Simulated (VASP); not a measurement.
# Mn (Im-3m) in VASP: settings compared

The runs below take Mn through single point, with r2SCAN, PBE.

All numbers are computed with VASP 6.6.1; they aren't measurements. Logs are shortened: lines on timing, memory, paths and dates and some standing lists are left out, and cuts for length are marked.

## Step 1: The cell of the first run

It takes space group Im-3m (No. 229, cubic). The conventional cell has a = 2.793 Å, b = 2.793 Å, c = 2.793 Å, α = 90.00°, β = 90.00°, γ = 90.00°. Mn (site symmetry m-3m) has 14 Mn at 2.42 to 2.79 Å within 3.2 Å.

## Step 2: Single point, r2SCAN

Contents of POSCAR:

```
Mn
1.0
   -1.3965272946      1.3965272946      1.3965272946
    1.3965272946     -1.3965272946      1.3965272946
    1.3965272946      1.3965272946     -1.3965272946
Mn
1
Direct
    0.0000000000      0.0000000000      0.0000000000
```

Contents of INCAR.step1:

```
SYSTEM = Mn
  PREC = Accurate
  ENCUT = 520
  ISMEAR = -1
  SIGMA = 0.1
  LREAL = .FALSE.
  LASPH = .TRUE.
  NELM = 60
  NBANDS = 12
  GGA = PE
  ALGO = Normal
  EDIFF = 1E-4
  LWAVE = .TRUE.
  LCHARG = .FALSE.
```

Contents of INCAR.step2:

```
SYSTEM = Mn
  PREC = Accurate
  ENCUT = 520
  EDIFF = 1E-6
  ISMEAR = -1
  SIGMA = 0.1
  LREAL = .FALSE.
  LASPH = .TRUE.
  NELM = 60
  ALGO = Normal
  ISIF = 2
  LWAVE = .FALSE.
  LCHARG = .FALSE.
  METAGGA = R2SCAN
  LMIXTAU = .TRUE.
  NBANDS = 12
  ISTART = 1
```

Contents of KPOINTS:

```
Automatic mesh
0
G
  17 17 17
  0 0 0
```

Potentials or basis: VASP PAW PBE potentials, release 64 (Mn_pv).

Launch:

```console
$ cat potpaw_PBE.64/Mn_pv/POTCAR > POTCAR
$ cp INCAR.step1 INCAR
$ mpirun -np 1 vasp_std > vasp.out
$ cp INCAR.step2 INCAR
$ mpirun -np 1 vasp_std > vasp.out
```

OUTCAR:

```text
SYSTEM = Mn
   PREC = Accurate
   ENCUT = 520
   EDIFF = 1E-6
   ISMEAR = -1
   LREAL = .FALSE.
   LASPH = .TRUE.
   NELM = 60
   ISIF = 2
   METAGGA = R2SCAN
   ISTART = 1

 ion  position               nearest neighbor table
   1  0.000  0.000  0.000-

  LATTYP: Found a body centered cubic cell.
 ALAT       =     2.7930545892

  Lattice vectors:

 A1 = (  -1.3965272946,   1.3965272946,   1.3965272946)
 A2 = (   1.3965272946,  -1.3965272946,   1.3965272946)
 A3 = (   1.3965272946,   1.3965272946,  -1.3965272946)

Analysis of symmetry for initial positions (statically):
=====================================================================
 Subroutine PRICEL returns:
 Original cell was already a primitive cell.

 Routine SETGRP: Setting up the symmetry group for a
 body centered cubic supercell.

 Subroutine GETGRP returns: Found 48 space group operations
 (whereof 48 operations were pure point group operations)
 out of a pool of 48 trial point group operations.

The static configuration has the point symmetry O_h .

Analysis of symmetry for dynamics (positions and initial velocities):
=====================================================================
 Subroutine PRICEL returns:
 Original cell was already a primitive cell.

 Routine SETGRP: Setting up the symmetry group for a
 body centered cubic supercell.

 Subroutine GETGRP returns: Found 48 space group operations
 (whereof 48 operations were pure point group operations)
 out of a pool of 48 trial point group operations.

The dynamic configuration has the point symmetry O_h .

 Subroutine INISYM returns: Found 48 space group operations
 (whereof 48 operations are pure point group operations),
 and found     1 'primitive' translations

----------------------------------------------------------------------------------------

                                     Primitive cell

  volume of cell :      10.8945

  direct lattice vectors                    reciprocal lattice vectors
    -1.396527295  1.396527295  1.396527295     0.000000000  0.358030954  0.358030954
     1.396527295 -1.396527295  1.396527295     0.358030954  0.000000000  0.358030954
     1.396527295  1.396527295 -1.396527295     0.358030954  0.358030954  0.000000000

  length of vectors
     2.418856228  2.418856228  2.418856228     0.506332231  0.506332231  0.506332231

  position of ions in fractional coordinates (direct lattice)
     0.000000000  0.000000000  0.000000000

  ion indices of the primitive-cell ions
   primitive index   ion index
                 1           1

----------------------------------------------------------------------------------------

 KPOINTS: Automatic mesh

Automatic generation of k-mesh.
 Grid dimensions read from file:
 generate k-points for:   17   17   17

 Generating k-lattice:

  Cartesian coordinates                     Fractional coordinates (reciprocal lattice)
     0.000000000  0.021060644  0.021060644     0.058823529  0.000000000  0.000000000
     0.021060644  0.000000000  0.021060644     0.000000000  0.058823529  0.000000000
     0.021060644  0.021060644  0.000000000     0.000000000  0.000000000  0.058823529

  Length of vectors
     0.029784249  0.029784249  0.029784249

  Shift w.r.t. Gamma in fractional coordinates (k-lattice)
     0.000000000  0.000000000  0.000000000

 Subroutine IBZKPT returns following result:
 ===========================================

 Found    165 irreducible k-points:

 Following reciprocal coordinates:
            Coordinates               Weight
  0.000000  0.000000  0.000000      1.000000
  0.058824  0.000000  0.000000     12.000000
  0.117647  0.000000  0.000000     12.000000
  0.176471  0.000000  0.000000     12.000000
  0.235294  0.000000  0.000000     12.000000
  0.294118  0.000000  0.000000     12.000000
[... 16 lines left out ...]
  0.411765  0.117647  0.000000     48.000000
  0.176471  0.176471  0.000000     24.000000
 [... further k-points ...]
   k-points           NKPTS =    165   k-points in BZ     NKDIM =    165   number of bands    NBANDS=     12
   number of dos      NEDOS =    301   number of ions     NIONS =      1
   total plane-waves  NPLWV =   5832
   dimension x,y,z NGX =    18 NGY =   18 NGZ =   18
   dimension x,y,z NGXF=    36 NGYF=   36 NGZF=   36
   ions per type =               1
   NGX,Y,Z   is equivalent  to a cutoff of  12.37, 12.37, 12.37 a.u.
   NGXF,Y,Z  is equivalent  to a cutoff of  24.74, 24.74, 24.74 a.u.
 SYSTEM =  Mn
   PREC   = accura    normal or accurate (medium, high low for compatibility)
   ISTART =      1    job   : 0-new  1-cont  2-samecut
   ICHARG =      0    charge: 1-file 2-atom 10-const
   ISPIN  =      1    spin polarized calculation?
   LNONCOLLINEAR =      F non collinear calculations
   LSORBIT =      F    spin-orbit coupling
   LASPH  =      T    aspherical Exc in radial PAW
   ENCUT  =  520.0 eV  38.22 Ry    6.18 a.u.   4.50  4.50  4.50*2*pi/ulx,y,z
   NELM   =     60;   NELMIN=  2; NELMDL=  0     # of ELM steps
   EDIFF  = 0.1E-05   stopping-criterion for ELM
   LREAL  =      F    real-space projection
   EDIFFG = 0.1E-04   stopping-criterion for IOM
   NSW    =      0    number of steps for IOM
   IBRION =     -1    ionic relax: 0-MD 1-quasi-New 2-CG
   NFREE  =      0    steps in history (QN), initial steepest desc. (CG)
   ISIF   =      2    stress and relaxation
   ISYM   =      2    0-nonsym 1-usesym 2-fastsym
   POTIM  = 0.5000    time-step for ionic-motion
   TEBEG  =    0.0;   TEEND  =   0.0 temperature during run
   PSTRESS=    0.0 pullay stress
   NELECT =      13.0000    total number of electrons
   NUPDOWN=      -1.0000    fix difference up-down
   EMIN   =  10.00;   EMAX   =-10.00  energy-range for DOS
   EFERMI =   0.00;   METHOD = LEGACY
   ISMEAR =    -1;   SIGMA  =   0.10  broadening in eV -4-tet -1-fermi 0-gaus
   EFERMI_NEDOS =   21; number of points for ismear=-14 and -15
   IALGO  =     38    algorithm
   IMIX   =      4    mixing-type and parameters
     AMIX     =   0.40;   BMIX     =  1.00
     AMIX_MAG =   1.60;   BMIX_MAG =  1.00
  volume/ion in A,a.u.               =      10.89        73.52
  Fermi-wavevector in a.u.,A,eV,Ry     =   1.736414  3.281346 41.023366  3.015132
  Thomas-Fermi vector in A             =   2.809833
   LORBIT       =      0    0 simple, 1 ext, 2 COOP (PROOUT), +10 PAW based schemes
   METAGGA = R2SCAN    functional components
   LHFCALC =     F    Hartree Fock is set to
   AEXX    =    0.0000 exact exchange contribution
   IVDW    =     0    specifies the selected vdW correction
   LEPSILON=     F    determine dielectric tensor
   LRPA    =     F    only Hartree local field effects (RPA)
 non-spin polarized calculation
  energy-cutoff  :      520.00
  volume of cell :       10.89
 maximum number of plane-waves:       321
 NGX is ok and might be reduce to    18
   NGX =  9   NGY =  9   NGZ =  9

 number of electron      13.0000008 magnetization

 Free energy of the ion-electron system (eV)
  ---------------------------------------------------
  ext. energy  EPLUGINS =         0.00000000
  ---------------------------------------------------
  free energy    TOTEN  =       -14.24496640 eV

  energy without entropy =      -14.18112679  energy(sigma->0) =      -14.21304660

 E-fermi :  10.5816     XC(G=0): -15.3144

 val. band max:       10.5795977514   @ k =  -0.2353   0.2941   0.1176
 cond. band min:      10.5981172570   @ k =  -0.3529   0.4706   0.0588
 fundamental gap:      0.0185195056
 Fermi energy:        10.5815922887

 k-point     1 :       0.0000    0.0000    0.0000
  band No.  band energies     occupation
      1     -39.2679      2.00000
      2     -39.2677      2.00000
      3     -39.2677      2.00000
      4       1.4148      2.00000
      5       8.8359      2.00000
      6       8.8361      2.00000
      7       8.8361      2.00000
      8      11.0693      0.01512
      9      11.0693      0.01512
     10      34.9866      0.00000
     11      34.9868      0.00000
     12      34.9868      0.00000

 k-point     2 :       0.0588    0.0000    0.0000
  band No.  band energies     occupation
      1     -39.2945      2.00000
      2     -39.2761      2.00000
      3     -39.2679      2.00000
      4       1.5754      2.00000
      5       8.7804      2.00000
      6       8.8278      2.00000
      7       8.9351      2.00000
      8      11.0076      0.02785
      9      11.0731      0.01457
     10      34.4475      0.00000
     11      34.9030      0.00000
     12      35.0511      0.00000

 k-point     3 :       0.1176    0.0000    0.0000
  band No.  band energies     occupation
      1     -39.3705      2.00000
      2     -39.2999      2.00000
      3     -39.2682      2.00000
      4       2.0442      2.00000
      5       8.6232      2.00000
      6       8.7892      2.00000
      7       9.2251      2.00000
      8      10.8625      0.11366
      9      11.0862      0.01279
     10      33.0138      0.00000
     11      34.5183      0.00000
     12      35.2257      0.00000
[... 286 lines left out ...]
 k-point    23 :       0.4118    0.1176    0.0000
  band No.  band energies     occupation
      1     -39.9898      2.00000
      2     -39.5402      2.00000
      3     -39.3069      2.00000
      4       5.7448      2.00000
      5       7.4118      2.00000
      6       9.5609      1.99993
      7      10.9158      0.06830
      8      11.6089      0.00007
      9      13.7698      0.00000
     10      20.2076      0.00000
     11      27.5908      0.00000
     12      31.6627      0.00000

 k-point    24 :       0.1765    0.1765    0.0000
  band No.  band energies     occupation
      1     -39.7523      2.00000
      2     -39.4258      2.00000
      3     -39.3165      2.00000
      4       4.9252      2.00000
      5       7.9511      2.00000
      6       8.0740      2.00000
      7      10.5336      1.23533
      8      11.2379      0.00282
      9      11.5932      0.00008
     10      27.2795      0.00000
     11      28.4528      0.00000
     12      34.4910      0.00000

 [... further k-points ...]

------------------------ aborting loop because EDIFF is reached ----------------------------------------

  FORCE on cell =-STRESS in cart. coord.  units (eV):
  Direction    XX          YY          ZZ          XY          YZ          ZX
  --------------------------------------------------------------------------------------
  -------------------------------------------------------------------------------------
  Total       -0.6600418     -0.6600418     -0.6600418      0.0000000      0.0000000      0.0000000
  in kB      -97.0674841    -97.0674841    -97.0674841      0.0000000      0.0000000      0.0000000
  external PRESSURE =     -97.0674841 kB  Pullay stress =       0.0000000 kB

 VOLUME and BASIS-vectors are now :
 -----------------------------------------------------------------------------
  energy-cutoff  :      520.00
  volume of cell :       10.89
      direct lattice vectors                 reciprocal lattice vectors
    -1.396527295  1.396527295  1.396527295     0.000000000  0.358030954  0.358030954
     1.396527295 -1.396527295  1.396527295     0.358030954  0.000000000  0.358030954
     1.396527295  1.396527295 -1.396527295     0.358030954  0.358030954  0.000000000

 POSITION                                       TOTAL-FORCE (eV/Angst)
 -----------------------------------------------------------------------------------
      0.00000      0.00000      0.00000         0.000000     -0.000000      0.000000
 -----------------------------------------------------------------------------------
    total drift:                                0.000000      0.000000      0.000000

  FREE ENERGIE OF THE ION-ELECTRON SYSTEM (eV)
  ---------------------------------------------------
  free  energy   TOTEN  =       -14.2449664049 eV

  energy  without entropy=      -14.1811267906  energy(sigma->0) =      -14.21304660
```

Wall time 36 s (1 thread of Intel Xeon 6975P-C (Granite Rapids), shared host); peak memory 0.13 GiB.

What came out:

```
Free energy : -14.2450 eV
Pressure    : -9.7 GPa
```

Caveat: the PAW data sets were made with another functional, which shifts forces and pressure a little; the run has no spin polarisation.

(Continued in part 2 of 2.)
